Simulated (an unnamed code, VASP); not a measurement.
**AlNi3: VASP beside the unnamed code**

INCAR

```
SYSTEM = AlNi3
ALGO = Fast
EDIFF = 1E-6
ENCUT = 520
GGA = PE
ISIF = 2
ISMEAR = 0
ISPIN = 2
LASPH = .TRUE.
LCHARG = .FALSE.
LMAXMIX = 4
LORBIT = 11
LREAL = .FALSE.
LWAVE = .FALSE.
MAGMOM = 0 2 2 2
NBANDS = 28
NELM = 150
PREC = Accurate
SIGMA = 0.1
```

The input KPOINTS:

```
k-points
0
G
  4 4 6
  0 0 0
```

POSCAR

```
AlNi3
1.0
    2.5736449647     -3.2979600000      0.0000000000
    2.5736449647      3.2979600000      0.0000000000
    0.0000000000      0.0000000000      2.6898452087
Al Ni
1 3
Direct
    0.0000000000      0.0000000000      0.5000000000
    0.0000000000      0.5000000000      0.0000000000
    0.5000000000      0.5000000000      0.5000000000
    0.5000000000      0.0000000000      0.0000000000
```

Input for the unnamed code:

```yaml
crystal:
  lattice:
    - [2.5736449647, -3.29796, 0.0]
    - [2.5736449647, 3.29796, 0.0]
    - [0.0, 0.0, 2.6898452087]
  atoms:
    - { symbol: Al, position: [0.0, 0.0, 0.5] }
    - { symbol: Ni, position: [0.0, 0.5, 0.0], spin: 2.0 }
    - { symbol: Ni, position: [0.5, 0.5, 0.5], spin: 2.0 }
    - { symbol: Ni, position: [0.5, 0.0, 0.0], spin: 2.0 }
basis:
  ecutwfc: 420
kpoints:
  mp_grid: { grid: [4, 4, 6] }
hamiltonian:
  xc: pbe
scf:
  occupations: { method: gaussian, width: 0.1 }
  lower_state_search: "off"
output:
  forces: true
  stress: true
  eigenvalues: true
  populations: true
magnetization:
  spin_polarized: true
```

Change from the starting cell: the structure that the rattled cell fell into.

Alike in both runs: task single point; functional PBE; k mesh 4 × 4 × 6; occupations gaussian, width 0.1 eV; collinear spin.

|  | VASP | unnamed code |
| --- | --- | --- |
| version | VASP 6.6.1 | unnamed code |
| potentials or method | VASP PAW PBE potentials, release 64 (Al, Ni) | scalar-relativistic, plane waves, PAW |
| plane-wave cutoff (eV) | 520 | 420 |
| valence electrons in the cell | 33 | 57 |

The unnamed code gave:

| Item | Value |
| --- | --- |
| gap on the k mesh at the Fermi level (eV) | none |
| pressure (GPa) | 0.3 |
| traceless stress, the component that is largest in VASP (GPa) | -0.12 |
| net moment per atom (μB) | 0.13 |
| size of the moment on the site where the two differ most (μB) | 0.37 |

Problem. Which values does VASP return?

Solution. gap on the k mesh at the Fermi level (eV): none; pressure (GPa): 0.2; traceless stress, the component that is largest in VASP (GPa): -0.51; net moment per atom (μB): 0.12; size of the moment on the site where the two differ most (μB): 0.35.

Site moments also hang on the region over which each program counts them. A gap of «none» marks a metal or a gap that the smearing closes. With one functional, cell and mesh, what is left measures potentials, basis and numerics. VASP's potentials hold 33 valence electrons a cell and the unnamed code's 57, so a difference there can come from the potentials and not from the codes. The unnamed code's warnings: seeded moment not kept.

The k mesh is coarse, so the values compare programs but aren't converged.

Time and hardware:

|  | VASP | unnamed code |
| --- | --- | --- |
| wall time | not given | 7.6 s |
| run on | 1 core | 4 threads |
| processor | Intel Xeon Platinum 8488C (Sapphire Rapids) | Intel Xeon at 2.5 GHz (Skylake/Cascade Lake) |
| launch command | `mpirun -np 1 vasp_std > vasp.out` | `dft run input.yaml --threads 4 --pin off --max-ram 8192MiB --backend cpu --events-out ev --progress --plain --runs-dir out` |

Each time is that of a single run on a shared host, so it is rough. A time includes anything else that the run computed. The unnamed code was a development build.
